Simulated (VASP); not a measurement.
BaO:

```
Ba O
1.0
     0.00000    2.77194    2.77194
     2.74644    0.00000    2.77194
     2.74644    2.77194    0.00000
Ba O
1 1
Direct
  0.00000 0.00000 0.00000
  0.50000 0.50000 0.50000
```

This cell differs from its parent crystal: uniaxial x strain -0.9%.

Base run:

| Quantity | Value |
| --- | --- |
| Program | VASP 6.6.1 |
| Functional | r2SCAN |
| Potentials or basis | VASP PAW PBE potentials, release 64 (Ba_sv, O) |
| Cutoff | 660 eV |
| k mesh | 8 × 8 × 8 |
| Occupations | gaussian, width 0.01 eV |
| Spin | no spin polarisation |

Its results: band gap on the k mesh 2.22 eV; pressure 2.4 GPa.

Question: The run is repeated on the same cell with these changes: functional from r2SCAN to PBE; cutoff from 660 eV to 600 eV; occupations from gaussian, width 0.01 eV to fermi-dirac, width 0.02 eV. What comes out?

Answer: Band gap on the k mesh 1.89 eV; pressure 3.5 GPa.

Caveats: spin-orbit coupling is left out, which moves the levels of the heavy elements; the PAW data sets were made with another functional, which shifts forces and pressure a little (at least some runs); the cell stands under pressure (at least some runs).

A k mesh can miss the band edges.

Wall times with 2 atoms in the input: PBE single point, 43 s; r2SCAN single point, 4.2 min. They ran on one MPI rank of AMD EPYC 7R13 (Zen 3). Launch command: `mpirun -np 1 vasp_std > vasp.out`. Each time covers all that its run computed. The hosts were shared with other jobs.
